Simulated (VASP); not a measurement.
# NbP (I4_1md) in VASP: further runs, part 2 of 3

VASP 6.6.1. Earlier steps stand in the parts before.

## (3) Single point, PBEsol (14.16 Å³/atom)

This run uses another cell than the first one, of 14.16 Å³/atom.

The input, INCAR:

```
  ALGO = Normal
  EDIFF = 1E-7
  ENCUT = 520
  GGA = PS
  ISIF = 2
  ISMEAR = 0
  LASPH = T
  LCHARG = F
  LREAL = F
  LWAVE = F
  NBANDS = 26
  NELM = 100
  PREC = Accurate
  SIGMA = 0.1
```

The input, KPOINTS:

```
k-points
0
Gamma
  18 18 18
```

The input, POSCAR:

```
NbP
1.0
   -1.6192606920      1.6192606920      5.3996834650
    1.6192606920     -1.6192606920      5.3996834650
    1.6192606920      1.6192606920     -5.3996834650
Nb P
2 2
Direct
    0.7509654179      0.7509654179      0.0000000000
    0.5009654179      1.0009654179      0.5000000000
    0.3316631571      0.3316631571      0.0000000000
    0.0816631571      0.5816631571      0.5000000000
```

Potentials or basis: VASP PAW PBE potentials, release 64 (Nb_sv, P).

On the command line:

```console
cat potpaw_PBE.64/Nb_sv/POTCAR potpaw_PBE.64/P/POTCAR > POTCAR
mpirun -np 1 vasp_std > vasp.out
```

OUTCAR:

```text
EDIFF = 1E-7
   ENCUT = 520
   GGA = PS
   ISIF = 2
   ISMEAR = 0
   LASPH = T
   LREAL = F
   NELM = 100
   PREC = Accurate

 ion  position               nearest neighbor table
   1  0.751  0.751  0.000-   4 2.44   4 2.44   3 2.45   3 2.45   3 2.45   3 2.45
   2  0.501  0.001  0.500-   3 2.44   3 2.44   4 2.45   4 2.45   4 2.45   4 2.45
   3  0.332  0.332  0.000-   2 2.44   2 2.44   1 2.45   1 2.45   1 2.45   1 2.45
   4  0.082  0.582  0.500-   1 2.44   1 2.44   2 2.45   2 2.45   2 2.45   2 2.45

  LATTYP: Found a body centered tetragonal cell.
 ALAT       =     3.2385213840
 C/A-ratio  =     3.3346597566

  Lattice vectors:

 A1 = (  -1.6192606920,   1.6192606920,   5.3996834650)
 A2 = (   1.6192606920,  -1.6192606920,   5.3996834650)
 A3 = (   1.6192606920,   1.6192606920,  -5.3996834650)

Analysis of symmetry for initial positions (statically):
=====================================================================
 Subroutine PRICEL returns:
 Original cell was already a primitive cell.

 Routine SETGRP: Setting up the symmetry group for a
 body centered tetragonal supercell.

 Subroutine GETGRP returns: Found  8 space group operations
 (whereof  4 operations were pure point group operations)
 out of a pool of 16 trial point group operations.

The static configuration has the point symmetry C_2v.
 The point group associated with its full space group is C_4v.

Analysis of symmetry for dynamics (positions and initial velocities):
=====================================================================
 Subroutine PRICEL returns:
 Original cell was already a primitive cell.

 Routine SETGRP: Setting up the symmetry group for a
 body centered tetragonal supercell.

 Subroutine GETGRP returns: Found  8 space group operations
 (whereof  4 operations were pure point group operations)
 out of a pool of 16 trial point group operations.

The dynamic configuration has the point symmetry C_2v.
 The point group associated with its full space group is C_4v.

 Subroutine INISYM returns: Found  8 space group operations
 (whereof  4 operations are pure point group operations),
 and found     1 'primitive' translations

----------------------------------------------------------------------------------------

                                     Primitive cell

  volume of cell :      56.6320

  direct lattice vectors                    reciprocal lattice vectors
    -1.619260692  1.619260692  5.399683465     0.000000000  0.308782892  0.092598020
     1.619260692 -1.619260692  5.399683465     0.308782892  0.000000000  0.092598020
     1.619260692  1.619260692 -5.399683465     0.308782892  0.308782892  0.000000000

  length of vectors
     5.865201778  5.865201778  5.865201778     0.322368218  0.322368218  0.436684954

  position of ions in fractional coordinates (direct lattice)
     0.750965418  0.750965418  0.000000000
     0.500965418  0.000965418  0.500000000
     0.331663157  0.331663157  0.000000000
     0.081663157  0.581663157  0.500000000

  ion indices of the primitive-cell ions
   primitive index   ion index
[... 24 lines left out ...]
     0.000000000  0.000000000  0.000000000

 Subroutine IBZKPT returns following result:
 ===========================================

 Found    480 irreducible k-points:

 Following reciprocal coordinates:
            Coordinates               Weight
  0.000000  0.000000  0.000000      1.000000
  0.055556  0.000000 -0.000000      8.000000
  0.111111  0.000000 -0.000000      8.000000
  0.166667  0.000000  0.000000      8.000000
  0.222222  0.000000 -0.000000      8.000000
  0.277778  0.000000 -0.000000      8.000000
[... 16 lines left out ...]
 -0.277778  0.055556  0.000000     16.000000
 -0.222222  0.055556  0.000000     16.000000
 [... further k-points ...]
   k-points           NKPTS =    480   k-points in BZ     NKDIM =    480   number of bands    NBANDS=     26
   number of dos      NEDOS =    301   number of ions     NIONS =      4
   total plane-waves  NPLWV = 110592
   dimension x,y,z NGX =    48 NGY =   48 NGZ =   48
   dimension x,y,z NGXF=    96 NGYF=   96 NGZF=   96
   ions per type =               2   2
   NGX,Y,Z   is equivalent  to a cutoff of  13.61, 13.61, 13.61 a.u.
   NGXF,Y,Z  is equivalent  to a cutoff of  27.21, 27.21, 27.21 a.u.
 SYSTEM =  unknown system
   PREC   = accura    normal or accurate (medium, high low for compatibility)
   ISTART =      0    job   : 0-new  1-cont  2-samecut
   ICHARG =      2    charge: 1-file 2-atom 10-const
   ISPIN  =      1    spin polarized calculation?
   LNONCOLLINEAR =      F non collinear calculations
   LSORBIT =      F    spin-orbit coupling
   LASPH  =      T    aspherical Exc in radial PAW
   ENCUT  =  520.0 eV  38.22 Ry    6.18 a.u.  10.91 10.91 10.91*2*pi/ulx,y,z
   NELM   =    100;   NELMIN=  2; NELMDL= -5     # of ELM steps
   EDIFF  = 0.1E-06   stopping-criterion for ELM
   LREAL  =      F    real-space projection
   EDIFFG = 0.1E-05   stopping-criterion for IOM
   NSW    =      0    number of steps for IOM
   IBRION =     -1    ionic relax: 0-MD 1-quasi-New 2-CG
   NFREE  =      0    steps in history (QN), initial steepest desc. (CG)
   ISIF   =      2    stress and relaxation
   ISYM   =      2    0-nonsym 1-usesym 2-fastsym
   POTIM  = 0.5000    time-step for ionic-motion
   TEBEG  =    0.0;   TEEND  =   0.0 temperature during run
   PSTRESS=    0.0 pullay stress
   NELECT =      36.0000    total number of electrons
   NUPDOWN=      -1.0000    fix difference up-down
   EMIN   =  10.00;   EMAX   =-10.00  energy-range for DOS
   EFERMI =   0.00;   METHOD = LEGACY
   ISMEAR =     0;   SIGMA  =   0.10  broadening in eV -4-tet -1-fermi 0-gaus
   EFERMI_NEDOS =   21; number of points for ismear=-14 and -15
   IALGO  =     38    algorithm
   IMIX   =      4    mixing-type and parameters
     AMIX     =   0.40;   BMIX     =  1.00
     AMIX_MAG =   1.60;   BMIX_MAG =  1.00
  volume/ion in A,a.u.               =      14.16        95.54
  Fermi-wavevector in a.u.,A,eV,Ry     =   1.407630  2.660034 26.958870  1.981421
  Thomas-Fermi vector in A             =   2.529869
   LORBIT       =      0    0 simple, 1 ext, 2 COOP (PROOUT), +10 PAW based schemes
   GGA     = PS    functional components
   LHFCALC =     F    Hartree Fock is set to
   AEXX    =    0.0000 exact exchange contribution
   IVDW    =     0    specifies the selected vdW correction
   LEPSILON=     F    determine dielectric tensor
   LRPA    =     F    only Hartree local field effects (RPA)
 non-spin polarized calculation
 Gauss-broadening in eV      SIGMA  =   0.10
  energy-cutoff  :      520.00
  volume of cell :       56.63
 maximum number of plane-waves:      1549
 NGX is ok and might be reduce to    48

 number of electron      36.0000000 magnetization

 Free energy of the ion-electron system (eV)
  ---------------------------------------------------
  ext. energy  EPLUGINS =         0.00000000
  ---------------------------------------------------
  free energy    TOTEN  =       -37.47734708 eV

  energy without entropy =      -37.47540945  energy(sigma->0) =      -37.47637826

 E-fermi :  12.2488     XC(G=0): -12.7380

 val. band max:       12.2485329788   @ k =  -0.0556  -0.3889   0.0556
 cond. band min:      12.2500881901   @ k =  -0.0556   0.3889   0.0556
 fundamental gap:      0.0015552114
 Fermi energy:        12.2488204098

 k-point     1 :       0.0000    0.0000    0.0000
  band No.  band energies     occupation
      1     -42.2187      2.00000
      2     -42.1409      2.00000
      3     -18.7359      2.00000
      4     -18.3640      2.00000
      5     -18.3640      2.00000
      6     -18.1758      2.00000
[... 685 lines left out ...]
     25      17.9605      0.00000
     26      18.7293      0.00000

 [... further k-points ...]

------------------------ aborting loop because EDIFF is reached ----------------------------------------

  FORCE on cell =-STRESS in cart. coord.  units (eV):
  Direction    XX          YY          ZZ          XY          YZ          ZX
  --------------------------------------------------------------------------------------
  -------------------------------------------------------------------------------------
  Total        7.9914376      7.9914376      8.0133870      0.0000000      0.0000000      0.0000000
  in kB      226.0859936    226.0859936    226.7069621      0.0000000      0.0000000      0.0000000
  external PRESSURE =     226.2929831 kB  Pullay stress =       0.0000000 kB

 VOLUME and BASIS-vectors are now :
 -----------------------------------------------------------------------------
  energy-cutoff  :      520.00
  volume of cell :       56.63
      direct lattice vectors                 reciprocal lattice vectors
    -1.619260692  1.619260692  5.399683465     0.000000000  0.308782892  0.092598020
     1.619260692 -1.619260692  5.399683465     0.308782892  0.000000000  0.092598020
     1.619260692  1.619260692 -5.399683465     0.308782892  0.308782892  0.000000000

 POSITION                                       TOTAL-FORCE (eV/Angst)
 -----------------------------------------------------------------------------------
      0.00000      0.00000      8.10995         0.000000      0.000000      0.005395
      0.00000      1.61926      0.01043         0.000000      0.000000      0.005395
      0.00000      0.00000      3.58175        -0.000000     -0.000000     -0.005395
      1.61926     -0.00000      0.88191         0.000000      0.000000     -0.005395
 -----------------------------------------------------------------------------------
    total drift:                                0.000000      0.000000      0.000006

  FREE ENERGIE OF THE ION-ELECTRON SYSTEM (eV)
  ---------------------------------------------------
  free  energy   TOTEN  =       -37.4773470767 eV

  energy  without entropy=      -37.4754094484  energy(sigma->0) =      -37.47637826
```

OSZICAR:

```text
N       E                     dE             d eps       ncg     rms          rms(c)
DAV:   1     0.362744225003E+03    0.36274E+03   -0.19310E+04 24968   0.141E+03
DAV:   2    -0.871544424801E+01   -0.37146E+03   -0.36044E+03 29162   0.521E+02
DAV:   3    -0.379467206521E+02   -0.29231E+02   -0.28676E+02 47248   0.110E+02
DAV:   4    -0.393889086347E+02   -0.14422E+01   -0.14347E+01 36016   0.202E+01
DAV:   5    -0.394583966486E+02   -0.69488E-01   -0.69435E-01 44548   0.489E+00    0.156E+01
DAV:   6    -0.374849378545E+02    0.19735E+01   -0.64302E+00 38416   0.187E+01    0.598E+00
DAV:   7    -0.374808340786E+02    0.41038E-02   -0.58664E-01 41406   0.403E+00    0.333E+00
DAV:   8    -0.374769161860E+02    0.39179E-02   -0.67882E-02 35916   0.176E+00    0.424E-01
DAV:   9    -0.374771508449E+02   -0.23466E-03   -0.79063E-03 43652   0.553E-01    0.322E-01
DAV:  10    -0.374773750884E+02   -0.22424E-03   -0.18667E-03 29324   0.414E-01    0.559E-02
DAV:  11    -0.374773506224E+02    0.24466E-04   -0.11175E-04 39424   0.899E-02    0.222E-02
DAV:  12    -0.374773477415E+02    0.28809E-05   -0.80990E-06 38442   0.293E-02    0.656E-03
DAV:  13    -0.374773471715E+02    0.57005E-06   -0.55640E-07 36218   0.564E-03    0.299E-03
DAV:  14    -0.374773470767E+02    0.94732E-07   -0.51818E-08 20038   0.212E-03
   1 F= -.37477347E+02 E0= -.37476378E+02  d E =-.193763E-02
```

stdout:

```text
POSCAR found type information on POSCAR NbP
 POSCAR found :  2 types and       4 ions
 scaLAPACK will be used
 -----------------------------------------------------------------------------
|                                                                             |
|                                                                             |
|     You enforced a specific xc type in the INCAR file but a different       |
|     I HOPE YOU KNOW WHAT YOU ARE DOING!                                     |
|                                                                             |
 -----------------------------------------------------------------------------

 LDA part: xc-table for (Slater+PW92), standard interpolation
 POSCAR, INCAR and KPOINTS ok, starting setup
 FFT: planning ... GRIDC
 FFT: planning ... GRID_SOFT
 FFT: planning ... GRID
 WAVECAR not read
 entering main loop
```

Wall time 17 min (1 thread of Intel Xeon 6975P-C (Granite Rapids), shared host); peak memory 0.76 GiB.

What came out:

| Quantity | Value |
| --- | --- |
| Free energy | -37.4773 eV |
| Pressure | 22.6 GPa |
| Largest force | 0.005 eV/Å |
| Band gap on the k mesh | zero (bands 18 and 19 overlap by 0.04 eV) |

Forces in eV/Å, atoms in the order of the input:
```
Nb   0.000  0.000  0.005
Nb   0.000  0.000  0.005
P    0.000  0.000 -0.005
P    0.000  0.000 -0.005
```

Caveat: the cell stands under pressure; the PAW data sets were made with another functional, which shifts forces and pressure a little.

(Part 2 of 3 ends here.)

The gap in the log of VASP goes by the Fermi energy; the results here count the filled bands.